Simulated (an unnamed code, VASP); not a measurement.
**Two plane-wave programs on Li2Sc**

INCAR

```
ALGO = Fast ; EDIFF = 1E-6
EDIFFG = -0.04 ; ENCUT = 600
GGA = PE ; IBRION = 2
ISIF = 3 ; ISMEAR = 0
LASPH = True ; LCHARG = False
LREAL = False ; LWAVE = False
NELM = 60 ; NSW = 90
PREC = Accurate ; SIGMA = 0.1
```

Contents of KPOINTS:

```
k-points
0
Gamma
  6 6 6
```

File POSCAR:

```
Li2Sc
1.0
    0.0000000000      2.7725752757      2.7725752757
    2.7725752757      0.0000000000      2.7725752757
    2.7725752757      2.7725752757      0.0000000000
Li Sc
2 1
Direct
    0.2500000000      0.2500000000      0.2500000000
    0.7500000000      0.7500000000      0.7500000000
    0.0000000000      0.0000000000      0.0000000000
```

Input for the unnamed code:

```yaml
crystal:
  lattice:
    - [0.0, 2.7725752757, 2.7725752757]
    - [2.7725752757, 0.0, 2.7725752757]
    - [2.7725752757, 2.7725752757, 0.0]
  atoms:
    - { symbol: Li, position: [0.25, 0.25, 0.25] }
    - { symbol: Li, position: [0.75, 0.75, 0.75] }
    - { symbol: Sc, position: [0.0, 0.0, 0.0] }
basis:
  ecutwfc: 420
kpoints:
  mp_grid: { grid: [6, 6, 6] }
hamiltonian:
  xc: pbe
scf:
  occupations: { method: gaussian, width: 0.1 }
  lower_state_search: "off"
output:
  forces: true
  stress: true
  eigenvalues: true
relax:
  adjacent_minimum: "off"
  f_tol: 0.04
  max_steps: 70
  cell: { stress_tol: 0.4 }
```

Alike in both runs: task relaxation of cell and atoms; functional PBE; k mesh 6 × 6 × 6; occupations gaussian, width 0.1 eV; no spin polarisation.

|  | VASP | unnamed code |
| --- | --- | --- |
| version | VASP 6.6.1 | unnamed code |
| potentials or method | VASP PAW PBE potentials, release 64 (Li_sv, Sc_sv), cutoff 600 eV | scalar-relativistic, plane waves, PAW |
| valence electrons in the cell | 17 | 17 |

```tsv
	VASP	unnamed code	unnamed code less VASP
gap on the k mesh at the Fermi level, each at its own relaxed structure (eV)	none	none	-
relaxed volume (Å³/atom)	24.48	26.96	+2.485
relaxed cell length with the largest relative difference (Å)	4.701	4.854	+0.1540
```

A gap of «none» marks a metal or a gap that the smearing closes. One of these differences is far larger than is usual between the two programs; its cause wasn't traced.

Noted on VASP's run: the cutoff is short for stress, so the pressure is rough; the volume moved by over 15 %.

Cost of the runs:

- unnamed code: 9 s of wall time on 1 thread of an Arm Neoverse V2, started by `dft run input.yaml --threads 1 --pin off --max-ram 2560MiB --backend cpu --events-out ev --progress --plain --runs-dir out`.

Each run was timed once on a host shared with other jobs, which can slow it. The unnamed code's time covers its whole relaxation, of 10 steps. The unnamed code was a development build. These times show the scale of the cost.
